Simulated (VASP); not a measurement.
Here is a VASP 6.6.1 calculation.

The input INCAR:

```
SYSTEM = BiO4
PREC = Accurate ; ENCUT = 520
EDIFF = 1E-6 ; ISMEAR = 0
SIGMA = 0.2 ; LREAL = .False.
LASPH = .True. ; NELM = 100
ALGO = Normal ; ISIF = 2
LWAVE = .False. ; LCHARG = .False.
GGA = PE ; NBANDS = 50
```

The input KPOINTS:

```
regular mesh
0
Gamma
  6 6 6
  0 0 0
```

POSCAR

```
BiO4
1.0
    4.3244069635      0.0000000000      0.0000000000
    2.1622034817     -2.1622034817      3.1329121961
    2.1622034817     -6.4866104452     -3.1329121961
Bi O
2 8
Direct
    1.0000000000      0.0000000000      1.0000000000
    0.5000000000      0.5000000000      0.5000000000
    0.3750000000      0.3750000000      0.8750000000
    0.8750000000      0.8750000000      0.3750000000
    0.1250000000      0.1250000000      0.6250000000
    0.6250000000      0.6250000000      0.1250000000
    0.7983969455      0.6048091634      0.7983969455
    0.2983969455      0.1048091634      0.2983969455
    0.7016030545      0.8951908366      0.7016030545
    0.2016030545      0.3951908366      0.2016030545
```

Potentials or basis: VASP PAW PBE potentials, release 64 (Bi_d, O).

The run is started by

```sh
$ cat potpaw_PBE.64/Bi_d/POTCAR potpaw_PBE.64/O/POTCAR > POTCAR
$ mpirun -np 1 vasp_std > vasp.out
```

(1) Predict the largest force.

(2) Predict the pressure.

(3) Predict the band gap on the k mesh.

## Answers

(1) 1.224 eV/Å.

(2) 1.2 GPa.

(3) zero (bands 39 and 40 overlap by 0.94 eV).

Caveat: the standard files for N, O and F lose accuracy on very short bonds; spin-orbit coupling is left out, which moves the levels of the heavy elements; forces of over 1 eV/Å act on the atoms, so gaps and moduli don't describe the material at rest.

The PBE single point behind this (10 atoms in its input) needed 3.6 min (wall time) on one MPI rank of Intel Xeon 6975P-C (Granite Rapids). The host was shared, so the time is rough.
